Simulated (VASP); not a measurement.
# Ho2BN3 (P6mm) in VASP: relaxation of cell and atoms with PBE

Aim: the relaxation of cell and atoms of Ho2BN3 with PBE.

Everything below comes from runs of VASP 6.6.1. Logs are shortened: lines on timing, memory, paths and dates and some standing lists are left out, and cuts for length are marked.

## (1) The cell of the first run

Symmetry: P6mm, No. 183, hexagonal system. Conventional cell: a = 5.715 Å, b = 5.715 Å, c = 4.096 Å, α = 90.00°, β = 90.00°, γ = 120.00°. Ho (site symmetry 3m) has 2 N at 2.04 to 2.05 Å within 2.7 Å. B (site symmetry 6mm) has 1 N at 1.31 Å within 1.8 Å. Within 1.8 Å of N (site symmetry 6mm) lie 1 B at 1.31 Å. N (site symmetry 3m) has 2 Ho at 2.04 to 2.05 Å within 2.7 Å.

The cell was generated, and may not be a known phase.

## (2) Relaxation of cell and atoms, PBE

The input, INCAR:

```
PREC     = Accurate       # precision mode
ENCUT    = 600            # plane-wave cutoff, eV
EDIFF    = 1E-7           # SCF threshold, eV
ISMEAR   = 0              # smearing method
SIGMA    = 0.1            # smearing width, eV
LREAL    = False          # projectors in reciprocal space
LASPH    = True           # aspherical terms in the spheres
NELM     = 200            # most SCF steps
ALGO     = Normal         # electronic algorithm
ISIF     = 3              # what is computed and relaxed
LWAVE    = False          # write WAVECAR
LCHARG   = False          # write CHGCAR
GGA      = PE             # functional
IBRION   = 2              # ionic algorithm
NSW      = 100            # ionic steps
EDIFFG   = -0.01          # ionic threshold
GGA_COMPAT= False        
NELMIN   = 4            
LMAXMIX  = 6              # l up to which the mixer works
```

The input, KPOINTS:

```
Automatic mesh
0
Gamma
  12 12 10
```

The input, POSCAR:

```
Ho2BN3
1.0
    5.7151200310      0.0000000000      0.0000000000
   -2.8575600155      4.9494391325      0.0000000000
    0.0000000000      0.0000000000      4.0963506379
Ho B N
2 1 3
Direct
    0.3333333333      0.6666666667      0.5489691894
    0.6666666667      0.3333333333      0.5489691894
    0.0000000000      0.0000000000      0.7380489117
    0.0000000000      0.0000000000      0.4182235627
    0.3333333333      0.6666666667      0.0476873484
    0.6666666667      0.3333333333      0.0476873484
```

Potentials or basis: VASP PAW PBE potentials, release 64 (Ho_3, B, N), 4f in core.

Started as:

```
$ cat potpaw_PBE.64/Ho_3/POTCAR potpaw_PBE.64/B/POTCAR potpaw_PBE.64/N/POTCAR > POTCAR
$ mpirun -np 1 vasp_std > vasp.out
```

OUTCAR:

```text
PREC = Accurate
   ENCUT = 600
   EDIFF = 1E-7
   ISMEAR = 0
   LREAL = False
   LASPH = True
   NELM = 200
   ISIF = 3
   GGA = PE
   IBRION = 2
   NSW = 100
   EDIFFG = -0.01
   NELMIN = 4

 ion  position               nearest neighbor table
   1  0.333  0.667  0.549-   5 2.04   5 2.05   2 3.30   2 3.30   2 3.30
   2  0.667  0.333  0.549-   6 2.04   6 2.05   1 3.30   1 3.30   1 3.30
   3  0.000  0.000  0.738-   4 1.31
   4  0.000  0.000  0.418-   3 1.31
   5  0.333  0.667  0.048-   1 2.04   1 2.05
   6  0.667  0.333  0.048-   2 2.04   2 2.05

  LATTYP: Found a hexagonal cell.
 ALAT       =     5.7151200310
 C/A-ratio  =     0.7167567113

  Lattice vectors:

 A1 = (   5.7151200310,   0.0000000000,   0.0000000000)
 A2 = (  -2.8575600155,   4.9494391325,   0.0000000000)
 A3 = (   0.0000000000,   0.0000000000,   4.0963506379)

Analysis of symmetry for initial positions (statically):
=====================================================================
 Subroutine PRICEL returns:
 Original cell was already a primitive cell.

 Routine SETGRP: Setting up the symmetry group for a
 hexagonal supercell.

 Subroutine GETGRP returns: Found 12 space group operations
 (whereof 12 operations were pure point group operations)
 out of a pool of 24 trial point group operations.

The static configuration has the point symmetry C_6v.

Analysis of symmetry for dynamics (positions and initial velocities):
=====================================================================
 Subroutine PRICEL returns:
 Original cell was already a primitive cell.

 Routine SETGRP: Setting up the symmetry group for a
 hexagonal supercell.

 Subroutine GETGRP returns: Found 12 space group operations
 (whereof 12 operations were pure point group operations)
 out of a pool of 24 trial point group operations.

The dynamic configuration has the point symmetry C_6v.

 Subroutine INISYM returns: Found 12 space group operations
 (whereof 12 operations are pure point group operations),
 and found     1 'primitive' translations

----------------------------------------------------------------------------------------

                                     Primitive cell

  volume of cell :     115.8720

  direct lattice vectors                    reciprocal lattice vectors
     5.715120031  0.000000000  0.000000000     0.174974453  0.101021547  0.000000000
    -2.857560015  4.949439133  0.000000000     0.000000000  0.202043095  0.000000000
     0.000000000  0.000000000  4.096350638     0.000000000  0.000000000  0.244119727

  length of vectors
     5.715120031  5.715120031  4.096350638     0.202043095  0.202043095  0.244119727

  position of ions in fractional coordinates (direct lattice)
     0.333333333  0.666666667  0.548969189
     0.666666667  0.333333333  0.548969189
     0.000000000  0.000000000  0.738048912
     0.000000000  0.000000000  0.418223563
     0.333333333  0.666666667  0.047687348
     0.666666667  0.333333333  0.047687348

  ion indices of the primitive-cell ions
   primitive index   ion index
                 1           1
                 2           2
                 3           3
                 4           4
                 5           5
                 6           6

----------------------------------------------------------------------------------------

 KPOINTS: Automatic mesh

Automatic generation of k-mesh.
 Grid dimensions read from file:
 generate k-points for:   12   12   10

 Generating k-lattice:

  Cartesian coordinates                     Fractional coordinates (reciprocal lattice)
     0.014581204  0.008418462  0.000000000     0.083333333 -0.000000000  0.000000000
     0.000000000  0.016836925  0.000000000     0.000000000  0.083333333  0.000000000
     0.000000000  0.000000000  0.024411973     0.000000000  0.000000000  0.100000000

  Length of vectors
     0.016836925  0.016836925  0.024411973

  Shift w.r.t. Gamma in fractional coordinates (k-lattice)
     0.000000000  0.000000000  0.000000000

 Subroutine IBZKPT returns following result:
 ===========================================

 Found    114 irreducible k-points:

 Following reciprocal coordinates:
            Coordinates               Weight
  0.000000  0.000000  0.000000      1.000000
  0.083333  0.000000  0.000000      6.000000
  0.166667 -0.000000  0.000000      6.000000
  0.250000 -0.000000  0.000000      6.000000
  0.333333 -0.000000  0.000000      6.000000
  0.416667  0.000000  0.000000      6.000000
[... 16 lines left out ...]
  0.250000 -0.000000  0.100000     12.000000
  0.333333 -0.000000  0.100000     12.000000
 [... further k-points ...]
   k-points           NKPTS =    114   k-points in BZ     NKDIM =    114   number of bands    NBANDS=     22
   number of dos      NEDOS =    301   number of ions     NIONS =      6
   total plane-waves  NPLWV =  82944
   dimension x,y,z NGX =    48 NGY =   48 NGZ =   36
   dimension x,y,z NGXF=    96 NGYF=   96 NGZF=   72
   ions per type =               2   1   3
   NGX,Y,Z   is equivalent  to a cutoff of  13.96, 13.96, 14.61 a.u.
   NGXF,Y,Z  is equivalent  to a cutoff of  27.93, 27.93, 29.22 a.u.
 SYSTEM =  unknown system
   PREC   = accura    normal or accurate (medium, high low for compatibility)
   ISTART =      0    job   : 0-new  1-cont  2-samecut
   ICHARG =      2    charge: 1-file 2-atom 10-const
   ISPIN  =      1    spin polarized calculation?
   LNONCOLLINEAR =      F non collinear calculations
   LSORBIT =      F    spin-orbit coupling
   LASPH  =      T    aspherical Exc in radial PAW
   ENCUT  =  600.0 eV  44.10 Ry    6.64 a.u.  11.41 11.41  8.18*2*pi/ulx,y,z
   NELM   =    200;   NELMIN=  4; NELMDL= -5     # of ELM steps
   EDIFF  = 0.1E-06   stopping-criterion for ELM
   LREAL  =      F    real-space projection
   EDIFFG = -.1E-01   stopping-criterion for IOM
   NSW    =    100    number of steps for IOM
   IBRION =      2    ionic relax: 0-MD 1-quasi-New 2-CG
   NFREE  =      1    steps in history (QN), initial steepest desc. (CG)
   ISIF   =      3    stress and relaxation
   ISYM   =      2    0-nonsym 1-usesym 2-fastsym
   POTIM  = 0.5000    time-step for ionic-motion
   TEBEG  =    0.0;   TEEND  =   0.0 temperature during run
   PSTRESS=    0.0 pullay stress
   NELECT =      36.0000    total number of electrons
   NUPDOWN=      -1.0000    fix difference up-down
   EMIN   =  10.00;   EMAX   =-10.00  energy-range for DOS
   EFERMI =   0.00;   METHOD = LEGACY
   ISMEAR =     0;   SIGMA  =   0.10  broadening in eV -4-tet -1-fermi 0-gaus
   EFERMI_NEDOS =   21; number of points for ismear=-14 and -15
   IALGO  =     38    algorithm
   IMIX   =      4    mixing-type and parameters
     AMIX     =   0.40;   BMIX     =  1.00
     AMIX_MAG =   1.60;   BMIX_MAG =  1.00
  volume/ion in A,a.u.               =      19.31       130.32
  Fermi-wavevector in a.u.,A,eV,Ry     =   1.108791  2.095310 16.727226  1.229416
  Thomas-Fermi vector in A             =   2.245322
   LORBIT       =      0    0 simple, 1 ext, 2 COOP (PROOUT), +10 PAW based schemes
   GGA     = PE    functional components
   LHFCALC =     F    Hartree Fock is set to
   AEXX    =    0.0000 exact exchange contribution
   IVDW    =     0    specifies the selected vdW correction
   LEPSILON=     F    determine dielectric tensor
   LRPA    =     F    only Hartree local field effects (RPA)
 conjugate gradient relaxation of ions
 non-spin polarized calculation
 Gauss-broadening in eV      SIGMA  =   0.10
  energy-cutoff  :      600.00
  volume of cell :      115.87
 maximum number of plane-waves:      3904
 NGX is ok and might be reduce to    48
   NGX = 23   NGY = 23   NGZ = 17

--------------------------------------- Ionic step        1  -------------------------------------------

 number of electron      35.9999996 magnetization

 Free energy of the ion-electron system (eV)
  ---------------------------------------------------
  ext. energy  EPLUGINS =         0.00000000
  ---------------------------------------------------
  free energy    TOTEN  =       -34.96395268 eV

  energy without entropy =      -34.94320760  energy(sigma->0) =      -34.95358014

------------------------ aborting loop because EDIFF is reached ----------------------------------------

  FORCE on cell =-STRESS in cart. coord.  units (eV):
  Direction    XX          YY          ZZ          XY          YZ          ZX
  --------------------------------------------------------------------------------------
  -------------------------------------------------------------------------------------
  Total        0.1722370      0.1722370     -0.1415839      0.0000000     -0.0000000      0.0000000
  in kB        2.3815433      2.3815433     -1.9576988      0.0000000     -0.0000000      0.0000000
  external PRESSURE =       0.9351293 kB  Pullay stress =       0.0000000 kB
[... 101 lines left out ...]
  FREE ENERGIE OF THE ION-ELECTRON SYSTEM (eV)
  ---------------------------------------------------
  free  energy   TOTEN  =       -34.9644912636 eV

  energy  without entropy=      -34.9442779235  energy(sigma->0) =      -34.95438459

[... ionic steps 4 to 10 ...]

--------------------------------------- Ionic step       11  -------------------------------------------

 number of electron      35.9999998 magnetization

------------------------ aborting loop because EDIFF is reached ----------------------------------------

  FORCE on cell =-STRESS in cart. coord.  units (eV):
  Direction    XX          YY          ZZ          XY          YZ          ZX
  --------------------------------------------------------------------------------------
  -------------------------------------------------------------------------------------
  Total       -0.0158438     -0.0158438      0.0405978      0.0000000     -0.0000000      0.0000000
  in kB       -0.2157760     -0.2157760      0.5529008      0.0000000     -0.0000000      0.0000000
  external PRESSURE =       0.0404496 kB  Pullay stress =       0.0000000 kB
[... 65 lines left out ...]
  energy  without entropy=      -34.9457082666  energy(sigma->0) =      -34.95558669

--------------------------------------- Ionic step       13  -------------------------------------------

 number of electron      35.9999998 magnetization

 Free energy of the ion-electron system (eV)
  ---------------------------------------------------
  ext. energy  EPLUGINS =         0.00000000
  ---------------------------------------------------
  free energy    TOTEN  =       -34.96547408 eV

  energy without entropy =      -34.94570149  energy(sigma->0) =      -34.95558778

 E-fermi :   1.2129     XC(G=0):  -9.1131

 val. band max:        1.2095886386   @ k =   0.4167   0.0833   0.1000
 cond. band min:       1.2265783059   @ k =   0.2500   0.1667   0.0000
 fundamental gap:      0.0169896673
 Fermi energy:         1.2128676265

 k-point     1 :       0.0000    0.0000    0.0000
  band No.  band energies     occupation
      1     -22.9603      2.00000
      2     -22.9603      2.00000
      3     -22.5855      2.00000
      4     -22.5855      2.00000
      5     -22.4703      2.00000
      6     -22.3818      2.00000
[... 574 lines left out ...]
      6     -22.4309      2.00000
[... 14 lines left out ...]
     21       2.5340      0.00000
     22       2.8606      0.00000

 [... further k-points ...]
[... 5 lines left out ...]
  --------------------------------------------------------------------------------------
  -------------------------------------------------------------------------------------
  Total       -0.0073975     -0.0073975      0.0310658     -0.0000000      0.0000000      0.0000000
  in kB       -0.1007837     -0.1007837      0.4232377     -0.0000000      0.0000000      0.0000000
  external PRESSURE =       0.0738901 kB  Pullay stress =       0.0000000 kB
[... 21 lines left out ...]
  FREE ENERGIE OF THE ION-ELECTRON SYSTEM (eV)
  ---------------------------------------------------
  free  energy   TOTEN  =       -34.9654740794 eV

  energy  without entropy=      -34.9457014866  energy(sigma->0) =      -34.95558778

 reached required accuracy - stopping structural energy minimisation
```

Wall time 54 min (1 thread of Intel Xeon Platinum 8488C (Sapphire Rapids), shared host); peak memory 0.56 GiB.

Results:

```
Free energy                           : -34.9655 eV
Relaxed volume                        : 19.60 Å³/atom
Relaxed cell                          : a = 5.762 Å, b = 5.762 Å, c = 4.089 Å, α = 90.00°, β = 90.00°, γ = 120.00°
Space group after relaxing (to 0.1 Å) : P6mm (No. 183)
Energy gained by relaxing             : 0.3 meV/atom
Ionic steps                           : 13
Pressure after relaxing               : 0.0 GPa
Largest force after relaxing          : 0.009 eV/Å
Band gap on the k mesh                : zero (bands 18 and 19 overlap by 2.02 eV)
```

Forces on the atoms (eV/Å):
```
Ho   0.000  0.000  0.007
Ho   0.000  0.000  0.007
B    0.000  0.000 -0.002
N    0.000  0.000  0.007
N    0.000  0.000 -0.009
N    0.000  0.000 -0.009
```

Step by step:
```csv
step,energy change (eV),largest force (eV/Å),pressure (GPa),volume (Å³)
1,0.0000,0.0387,0.09,115.87
2,-0.0005,0.0611,0.16,116.06
3,-0.0005,0.1034,0.18,116.14
4,-0.0008,0.0441,0.25,116.29
5,-0.0009,0.0628,0.32,116.54
6,-0.0011,0.0548,0.29,116.70
7,-0.0014,0.0289,0.16,117.16
8,-0.0014,0.0273,-0.11,118.08
9,-0.0015,0.0122,0.04,117.60
10,-0.0015,0.0124,0.01,117.67
11,-0.0015,0.0123,0.00,117.64
12,-0.0015,0.0123,0.02,117.62
13,-0.0015,0.0088,0.01,117.60
```

Final structure:
```xyz
6
Lattice="5.7624 0.0000 0.0000 -2.8812 4.9904 0.0000 0.0000 0.0000 4.0895" Properties=species:S:1:pos:R:3 pbc="T T T"
Ho    0.0000    3.3269    2.2444
Ho    2.8812    1.6635    2.2444
B     0.0000    0.0000    3.0198
N     0.0000    0.0000    1.7082
N     0.0000    3.3269    0.1959
N     2.8812    1.6635    0.1959
```

Caveat: spin-orbit coupling is left out, which moves the levels of the heavy elements; the 4f electrons are frozen in the core, so they carry no moment and show no levels; the run has no spin polarisation. With open d or f shells a metallic result of PBE can be an artefact of self-interaction; +U or a hybrid may open a gap.
